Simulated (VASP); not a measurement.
# Cu in VASP: a series of runs

The runs below take Cu through single point, with PBE, PBE+D4.

Program: VASP 6.6.1. These are calculated values, not measurements. Logs are shortened: lines on timing, memory, paths and dates and some standing lists are left out, and cuts for length are marked.

### 1 The cell of the first run

The cell holds a slab with vacuum, 6 atoms: a = 2.504 Å, b = 2.504 Å, c = 24.576 Å, α = 90.00°, β = 90.00°, γ = 120.00°.

### 2 Single point, PBE

Contents of INCAR:

```
SYSTEM = Cu
ALGO = Fast
EDIFF = 1E-7
ENCUT = 520
GGA = PE
ISIF = 2
ISMEAR = 0
LASPH = .TRUE.
LCHARG = .TRUE.
LELF = .TRUE.
LREAL = .FALSE.
LVHAR = .TRUE.
LWAVE = .FALSE.
NBANDS = 42
NELM = 60
PREC = Accurate
SIGMA = 0.05
```

Contents of KPOINTS:

```
k-points
0
G
  12 12 2
  0 0 0
```

Contents of POSCAR:

```
Cu
1.0
    2.5036582226      0.0000000000      0.0000000000
   -1.2518291113      2.1682316232      0.0000000000
    0.0000000000      0.0000000000     24.5755892700
Cu
6
Direct
    0.3333333333      0.6666666667      0.7103855800
    0.6666666667      0.3333333333      0.5420091400
    0.0000000000      0.0000000000      0.6262355500
    0.3333333333      0.6666666667      0.4579908600
    0.6666666667      0.3333333333      0.2896144200
    0.0000000000      0.0000000000      0.3737644500
```

Potentials or basis: VASP PAW PBE potentials, release 64 (Cu).

Command:

```console
$ cat potpaw_PBE.64/Cu/POTCAR > POTCAR
$ mpirun -np 1 vasp_std > vasp.out
```

OUTCAR:

```text
SYSTEM = Cu
   EDIFF = 1E-7
   ENCUT = 520
   GGA = PE
   ISIF = 2
   ISMEAR = 0
   LASPH = .TRUE.
   LREAL = .FALSE.
   NELM = 60
   PREC = Accurate

 ion  position               nearest neighbor table
   1  0.333  0.667  0.710-   3 2.52   3 2.52   3 2.52
   2  0.667  0.333  0.542-   4 2.52   4 2.52   4 2.52   3 2.52   3 2.52   3 2.52
   3  0.000  0.000  0.626-   1 2.52   1 2.52   1 2.52   2 2.52   2 2.52   2 2.52
   4  0.333  0.667  0.458-   2 2.52   2 2.52   2 2.52   6 2.52   6 2.52   6 2.52
   5  0.667  0.333  0.290-   6 2.52   6 2.52   6 2.52
   6  0.000  0.000  0.374-   5 2.52   5 2.52   5 2.52   4 2.52   4 2.52   4 2.52

  LATTYP: Found a hexagonal cell.
 ALAT       =     2.5036582226
 C/A-ratio  =     9.8158722497

  Lattice vectors:

 A1 = (   2.5036582226,   0.0000000000,   0.0000000000)
 A2 = (  -1.2518291113,   2.1682316232,   0.0000000000)
 A3 = (   0.0000000000,   0.0000000000,  24.5755892700)

Analysis of symmetry for initial positions (statically):
=====================================================================
 Subroutine PRICEL returns:
 Original cell was already a primitive cell.

 Routine SETGRP: Setting up the symmetry group for a
 hexagonal supercell.

 Subroutine GETGRP returns: Found 12 space group operations
 (whereof 12 operations were pure point group operations)
 out of a pool of 24 trial point group operations.

The static configuration has the point symmetry D_3d.

Analysis of symmetry for dynamics (positions and initial velocities):
=====================================================================
 Subroutine PRICEL returns:
 Original cell was already a primitive cell.

 Routine SETGRP: Setting up the symmetry group for a
 hexagonal supercell.

 Subroutine GETGRP returns: Found 12 space group operations
 (whereof 12 operations were pure point group operations)
 out of a pool of 24 trial point group operations.

The dynamic configuration has the point symmetry D_3d.

 Subroutine INISYM returns: Found 12 space group operations
 (whereof 12 operations are pure point group operations),
 and found     1 'primitive' translations

----------------------------------------------------------------------------------------

                                     Primitive cell

  volume of cell :     133.4089

  direct lattice vectors                    reciprocal lattice vectors
     2.503658223  0.000000000  0.000000000     0.399415540  0.230602669  0.000000000
    -1.251829111  2.168231623  0.000000000     0.000000000  0.461205339  0.000000000
     0.000000000  0.000000000 24.575589270     0.000000000  0.000000000  0.040690784

  length of vectors
     2.503658223  2.503658223 24.575589270     0.461205339  0.461205339  0.040690784

  position of ions in fractional coordinates (direct lattice)
     0.333333333  0.666666667  0.710385580
     0.666666667  0.333333333  0.542009140
     0.000000000  0.000000000  0.626235550
     0.333333333  0.666666667  0.457990860
     0.666666667  0.333333333  0.289614420
     0.000000000  0.000000000  0.373764450

  ion indices of the primitive-cell ions
   primitive index   ion index
                 1           1
                 2           2
                 3           3
                 4           4
                 5           5
                 6           6

----------------------------------------------------------------------------------------

 KPOINTS: k-points

Automatic generation of k-mesh.
 Grid dimensions read from file:
 generate k-points for:   12   12    2

 Generating k-lattice:

  Cartesian coordinates                     Fractional coordinates (reciprocal lattice)
     0.033284628  0.019216889  0.000000000     0.083333333  0.000000000  0.000000000
     0.000000000  0.038433778  0.000000000     0.000000000  0.083333333  0.000000000
     0.000000000  0.000000000  0.020345392     0.000000000  0.000000000  0.500000000

  Length of vectors
     0.038433778  0.038433778  0.020345392

  Shift w.r.t. Gamma in fractional coordinates (k-lattice)
     0.000000000  0.000000000  0.000000000

 Subroutine IBZKPT returns following result:
 ===========================================

 Found     38 irreducible k-points:

 Following reciprocal coordinates:
            Coordinates               Weight
  0.000000  0.000000  0.000000      1.000000
  0.083333  0.000000  0.000000      6.000000
  0.166667  0.000000  0.000000      6.000000
  0.250000  0.000000  0.000000      6.000000
  0.333333  0.000000  0.000000      6.000000
  0.416667  0.000000  0.000000      6.000000
[... 16 lines left out ...]
  0.250000  0.000000  0.500000      6.000000
  0.333333  0.000000  0.500000      6.000000
 [... further k-points ...]
   k-points           NKPTS =     38   k-points in BZ     NKDIM =     38   number of bands    NBANDS=     42
   number of dos      NEDOS =    301   number of ions     NIONS =      6
   total plane-waves  NPLWV =  76800
   dimension x,y,z NGX =    20 NGY =   20 NGZ =  192
   dimension x,y,z NGXF=    40 NGYF=   40 NGZF=  384
   ions per type =               6
   NGX,Y,Z   is equivalent  to a cutoff of  13.28, 13.28, 12.99 a.u.
   NGXF,Y,Z  is equivalent  to a cutoff of  26.56, 26.56, 25.98 a.u.
 SYSTEM =  Cu
   PREC   = accura    normal or accurate (medium, high low for compatibility)
   ISTART =      0    job   : 0-new  1-cont  2-samecut
   ICHARG =      2    charge: 1-file 2-atom 10-const
   ISPIN  =      1    spin polarized calculation?
   LNONCOLLINEAR =      F non collinear calculations
   LSORBIT =      F    spin-orbit coupling
   LASPH  =      T    aspherical Exc in radial PAW
   ENCUT  =  520.0 eV  38.22 Ry    6.18 a.u.   4.66  4.66 45.69*2*pi/ulx,y,z
   NELM   =     60;   NELMIN=  2; NELMDL= -5     # of ELM steps
   EDIFF  = 0.1E-06   stopping-criterion for ELM
   LREAL  =      F    real-space projection
   EDIFFG = 0.1E-05   stopping-criterion for IOM
   NSW    =      0    number of steps for IOM
   IBRION =     -1    ionic relax: 0-MD 1-quasi-New 2-CG
   NFREE  =      0    steps in history (QN), initial steepest desc. (CG)
   ISIF   =      2    stress and relaxation
   ISYM   =      2    0-nonsym 1-usesym 2-fastsym
   POTIM  = 0.5000    time-step for ionic-motion
   TEBEG  =    0.0;   TEEND  =   0.0 temperature during run
   PSTRESS=    0.0 pullay stress
   NELECT =      66.0000    total number of electrons
   NUPDOWN=      -1.0000    fix difference up-down
   EMIN   =  10.00;   EMAX   =-10.00  energy-range for DOS
   EFERMI =   0.00;   METHOD = LEGACY
   ISMEAR =     0;   SIGMA  =   0.05  broadening in eV -4-tet -1-fermi 0-gaus
   EFERMI_NEDOS =   21; number of points for ismear=-14 and -15
   IALGO  =     68    algorithm
   IMIX   =      4    mixing-type and parameters
     AMIX     =   0.40;   BMIX     =  1.00
     AMIX_MAG =   1.60;   BMIX_MAG =  1.00
  volume/ion in A,a.u.               =      22.23       150.05
  Fermi-wavevector in a.u.,A,eV,Ry     =   1.294776  2.446772 22.809412  1.676445
  Thomas-Fermi vector in A             =   2.426337
   LORBIT       =      0    0 simple, 1 ext, 2 COOP (PROOUT), +10 PAW based schemes
   GGA     = PE    functional components
   LHFCALC =     F    Hartree Fock is set to
   AEXX    =    0.0000 exact exchange contribution
   IVDW    =     0    specifies the selected vdW correction
   LEPSILON=     F    determine dielectric tensor
   LRPA    =     F    only Hartree local field effects (RPA)
 non-spin polarized calculation
 RMM-DIIS sequential band-by-band and
 Gauss-broadening in eV      SIGMA  =   0.05
  energy-cutoff  :      520.00
  volume of cell :      133.41
 maximum number of plane-waves:      3631
 NGX is ok and might be reduce to    20

 number of electron      66.0000023 magnetization

 Free energy of the ion-electron system (eV)
  ---------------------------------------------------
  ext. energy  EPLUGINS =         0.00000000
  ---------------------------------------------------
  free energy    TOTEN  =       -21.33580375 eV

  energy without entropy =      -21.32728954  energy(sigma->0) =      -21.33154665

 E-fermi :   1.9135     XC(G=0):  -7.3343

 val. band max:        1.9114933258   @ k =   0.2500   0.2500   0.5000
 cond. band min:       1.9472542351   @ k =   0.2500   0.1667   0.5000
 fundamental gap:      0.0357609093
 Fermi energy:         1.9135318430

 k-point     1 :       0.0000    0.0000    0.0000
  band No.  band energies     occupation
      1      -7.6826      2.00000
      2      -7.0408      2.00000
      3      -6.0265      2.00000
      4      -4.8345      2.00000
      5      -3.9095      2.00000
      6      -3.5874      2.00000
[... 34 lines left out ...]
     41       7.5779      0.00000
     42       9.5989      0.00000

 k-point     2 :       0.0833    0.0000    0.0000
  band No.  band energies     occupation
      1      -7.4495      2.00000
      2      -6.8130      2.00000
      3      -5.8082      2.00000
      4      -4.6302      2.00000
      5      -3.7267      2.00000
      6      -3.4315      2.00000
[... 34 lines left out ...]
     41       7.7832      0.00000
     42       9.8166      0.00000

 k-point     3 :       0.1667    0.0000    0.0000
  band No.  band energies     occupation
      1      -6.7685      2.00000
      2      -6.1528      2.00000
      3      -5.1871      2.00000
      4      -4.0711      2.00000
      5      -3.2448      2.00000
      6      -3.0234      2.00000
[... 34 lines left out ...]
     41       8.4006      0.00000
     42      10.4802      0.00000

 k-point     4 :       0.2500    0.0000    0.0000
  band No.  band energies     occupation
      1      -5.7109      2.00000
      2      -5.1536      2.00000
      3      -4.3101      2.00000
      4      -3.4030      2.00000
      5      -2.7669      2.00000
      6      -2.5875      2.00000
[... 844 lines left out ...]
     41       9.1100      0.00000
     42       9.4995      0.00000

 k-point    23 :       0.2500    0.0000    0.5000
  band No.  band energies     occupation
      1      -5.7109      2.00000
      2      -5.1536      2.00000
      3      -4.3101      2.00000
      4      -3.4030      2.00000
      5      -2.7669      2.00000
      6      -2.5875      2.00000
[... 34 lines left out ...]
     41      10.1753      0.00000
     42      10.4485      0.00000

 k-point    24 :       0.3333    0.0000    0.5000
  band No.  band energies     occupation
      1      -4.4806      2.00000
      2      -4.0834      2.00000
      3      -3.5667      2.00000
      4      -3.0906      2.00000
      5      -2.6895      2.00000
      6      -2.5341      2.00000
[... 34 lines left out ...]
     41      10.0533      0.00000
     42      10.4402      0.00000

 [... further k-points ...]

------------------------ aborting loop because EDIFF is reached ----------------------------------------

  FORCE on cell =-STRESS in cart. coord.  units (eV):
  Direction    XX          YY          ZZ          XY          YZ          ZX
  --------------------------------------------------------------------------------------
  -------------------------------------------------------------------------------------
  Total        3.6288617      3.6288617      2.3876826      0.0000000      0.0000000      0.0000000
  in kB       43.5809148     43.5809148     28.6749403      0.0000000      0.0000000      0.0000000
  external PRESSURE =      38.6122566 kB  Pullay stress =       0.0000000 kB

 VOLUME and BASIS-vectors are now :
 -----------------------------------------------------------------------------
  energy-cutoff  :      520.00
  volume of cell :      133.41
      direct lattice vectors                 reciprocal lattice vectors
     2.503658223  0.000000000  0.000000000     0.399415540  0.230602669  0.000000000
    -1.251829111  2.168231623  0.000000000     0.000000000  0.461205339  0.000000000
     0.000000000  0.000000000 24.575589270     0.000000000  0.000000000  0.040690784

 POSITION                                       TOTAL-FORCE (eV/Angst)
 -----------------------------------------------------------------------------------
     -0.00000      1.44549     17.45814         0.000000      0.000000      0.218101
      1.25183      0.72274     13.32019        -0.000000      0.000000      0.016812
      0.00000      0.00000     15.39011        -0.000000      0.000000      0.020555
     -0.00000      1.44549     11.25540         0.000000      0.000000     -0.016812
      1.25183      0.72274      7.11745        -0.000000     -0.000000     -0.218101
      0.00000      0.00000      9.18548         0.000000      0.000000     -0.020555
 -----------------------------------------------------------------------------------
    total drift:                               -0.000000      0.000000      0.000000

  FREE ENERGIE OF THE ION-ELECTRON SYSTEM (eV)
  ---------------------------------------------------
  free  energy   TOTEN  =       -21.3358037513 eV

  energy  without entropy=      -21.3272895392  energy(sigma->0) =      -21.33154665
```

It took 8.9 min on 1 thread of AMD EPYC 7R43 (Zen 3), shared host; peak memory 0.3 GiB.

Results:

| Property | Result |
| --- | --- |
| Free energy | -21.3358 eV |
| Largest force | 0.218 eV/Å |
| Band gap on the k mesh | zero (bands 33 and 34 overlap by 5.26 eV) |

Forces in eV/Å, atoms in the order of the input:
```
Cu   0.000  0.000  0.218
Cu   0.000  0.000  0.017
Cu   0.000  0.000  0.021
Cu   0.000  0.000 -0.017
Cu   0.000  0.000 -0.218
Cu   0.000  0.000 -0.021
```

Levels at points of the mesh, in eV from the Fermi level:
```csv
k point,band 29,band 30,band 31,band 32,band 33,band 34,band 35,band 36,band 37,band 38
"(0.00, 0.00, 0.00)",-2.22,-2.01,-2.01,-1.83,-1.83,-1.76,-1.76,-1.10,-0.64,4.16
"(0.50, 0.00, 0.00)",-1.50,-1.49,-0.64,0.17,0.80,1.18,1.41,1.46,4.25,4.88
"(0.00, 0.00, 0.50)",-2.22,-2.01,-2.01,-1.83,-1.83,-1.76,-1.76,-1.10,-0.64,4.05
"(0.50, 0.00, 0.50)",-1.50,-1.49,-0.64,0.17,0.80,1.18,1.41,1.46,4.25,4.88
```

Caveat: there is no dipole correction, which matters where the two faces differ.

### 3 Single point, PBE+D4

Contents of INCAR:

```
SYSTEM = Cu
PREC = Accurate ; ENCUT = 520
EDIFF = 1E-6 ; ISMEAR = -1
SIGMA = 0.02 ; LREAL = .FALSE.
LASPH = .TRUE. ; NELM = 60
ALGO = Fast ; ISIF = 2
LWAVE = .FALSE. ; LCHARG = .FALSE.
GGA = PE ; IVDW = 13
NBANDS = 42
```

Contents of KPOINTS:

```
regular mesh
0
G
  12 12 2
  0 0 0
```

POSCAR is that of step 2.

Potentials or basis: VASP PAW PBE potentials, release 64 (Cu).

Command:

```console
$ cat potpaw_PBE.64/Cu/POTCAR > POTCAR
$ mpirun -np 1 vasp_std > vasp.out
```

Run time: 6.8 min. Hardware: 1 thread of AMD EPYC 7R43 (Zen 3), shared host; peak memory 0.31 GiB.

Results (log left out):

| Quantity | Value |
| --- | --- |
| Free energy | -24.3402 eV |
| Largest force | 0.058 eV/Å |
| Band gap on the k mesh | zero (bands 33 and 34 overlap by 5.26 eV) |
| Dispersion energy per atom | -0.501 eV |

Forces in eV/Å, atoms in the order of the input:
```
Cu   0.000  0.000  0.050
Cu   0.000  0.000  0.015
Cu   0.000  0.000 -0.058
Cu   0.000  0.000 -0.015
Cu   0.000  0.000 -0.050
Cu   0.000  0.000  0.058
```

Levels at points of the mesh, in eV from the Fermi level:
```
           k point  band 30  band 31  band 32  band 33  band 34  band 35  band 36  band 37
(0.00, 0.00, 0.00)    -2.01    -2.01    -1.83    -1.83    -1.76    -1.76    -1.10    -0.65
(0.50, 0.00, 0.00)    -1.49    -0.64     0.17     0.80     1.18     1.41     1.46     4.25
(0.00, 0.00, 0.50)    -2.01    -2.01    -1.83    -1.83    -1.76    -1.76    -1.10    -0.65
(0.50, 0.00, 0.50)    -1.49    -0.64     0.17     0.80     1.18     1.41     1.46     4.25
```

Caveat: there is no dipole correction, which matters where the two faces differ.

### 4 Single point, PBE+D4

This run uses another cell than the first one.

Contents of INCAR:

```
SYSTEM = Cu
PREC = Accurate
ENCUT = 520
EDIFF = 1E-6
ISMEAR = -1
SIGMA = 0.02
LREAL = .False.
LASPH = .True.
NELM = 100
ALGO = Fast
ISIF = 2
LWAVE = .False.
LCHARG = .True.
GGA = PE
IVDW = 13
LELF = .True.
LVHAR = .True.
NBANDS = 42
```

Contents of KPOINTS:

```
regular mesh
0
Gamma
  12 12 2
  0 0 0
```

Changes to POSCAR since step 3:

```diff
@@ -2,5 +2,5 @@
 1.0
-    2.5036582226      0.0000000000      0.0000000000
-   -1.2518291113      2.1682316232      0.0000000000
-    0.0000000000      0.0000000000     24.5755892700
+    2.5202392238      0.0000000000      0.0000000000
+   -1.2601196119      2.1825911915      0.0000000000
+    0.0000000000      0.0000000000     24.7383462600
 Cu
```

Command:

```console
$ cat potpaw_PBE.64/Cu/POTCAR > POTCAR
$ mpirun -np 1 vasp_std > vasp.out
```

Run time: 6.7 min. Hardware: 1 thread of AMD EPYC 7R43 (Zen 3), shared host; peak memory 0.3 GiB.

Results (log left out):

* Free energy: -24.3390 eV
* Largest force: 0.067 eV/Å
* Band gap on the k mesh: zero (bands 33 and 34 overlap by 5.20 eV)
* Dispersion energy per atom: -0.492 eV

Forces on the atoms (eV/Å):
```
Cu   0.000  0.000 -0.067
Cu   0.000  0.000  0.018
Cu   0.000  0.000 -0.061
Cu   0.000  0.000 -0.018
Cu   0.000  0.000  0.067
Cu   0.000  0.000  0.061
```

Levels at points of the mesh, in eV from the Fermi level:
| k point | band 29 | band 30 | band 31 | band 32 | band 33 | band 34 | band 35 | band 36 | band 37 | band 38 |
| --- | --- | --- | --- | --- | --- | --- | --- | --- | --- | --- |
| (0.00, 0.00, 0.00) | -2.18 | -1.98 | -1.98 | -1.80 | -1.80 | -1.74 | -1.74 | -1.07 | -0.60 | 4.10 |
| (0.50, 0.00, 0.00) | -1.48 | -1.48 | -0.61 | 0.18 | 0.79 | 1.16 | 1.40 | 1.46 | 4.15 | 4.78 |
| (0.00, 0.00, 0.50) | -2.18 | -1.98 | -1.98 | -1.80 | -1.80 | -1.74 | -1.74 | -1.07 | -0.60 | 4.00 |
| (0.50, 0.00, 0.50) | -1.48 | -1.48 | -0.61 | 0.18 | 0.79 | 1.16 | 1.40 | 1.46 | 4.15 | 4.78 |

Caveat: there is no dipole correction, which matters where the two faces differ.

### 5 Summary

| level | cell | smearing | further INCAR settings | gap on the mesh (eV) | largest force (eV/Å) |
| --- | --- | --- | --- | --- | --- |
| PBE | a = 2.504, b = 2.504, c = 24.576 Å, angles 90.0, 90.0, 120.0°, 6 atoms | gaussian 0.05 eV | ALGO = Fast; EDIFF = 1e-07; NBANDS = 42 | none | 0.22 |
| PBE+D4 | a = 2.504, b = 2.504, c = 24.576 Å, angles 90.0, 90.0, 120.0°, 6 atoms | fermi-dirac 0.02 eV | ALGO = Fast; EDIFF = 1e-06; NBANDS = 42 | none | 0.06 |
| PBE+D4 | a = 2.520, b = 2.520, c = 24.738 Å, angles 90.0, 90.0, 120.0°, 6 atoms | fermi-dirac 0.02 eV | ALGO = Fast; EDIFF = 1e-06; NBANDS = 42 | none | 0.07 |

Alike in all rows: task single point; potentials or basis VASP PAW PBE potentials, release 64 (Cu); no spin polarisation; k mesh 12 × 12 × 2; cutoff (eV) 520.

Caveats: there is no dipole correction, which matters where the two faces differ.

Absolute energies hang on the potentials; compare differences alone.

The gap in the log of VASP goes by the Fermi energy; the results here count the filled bands.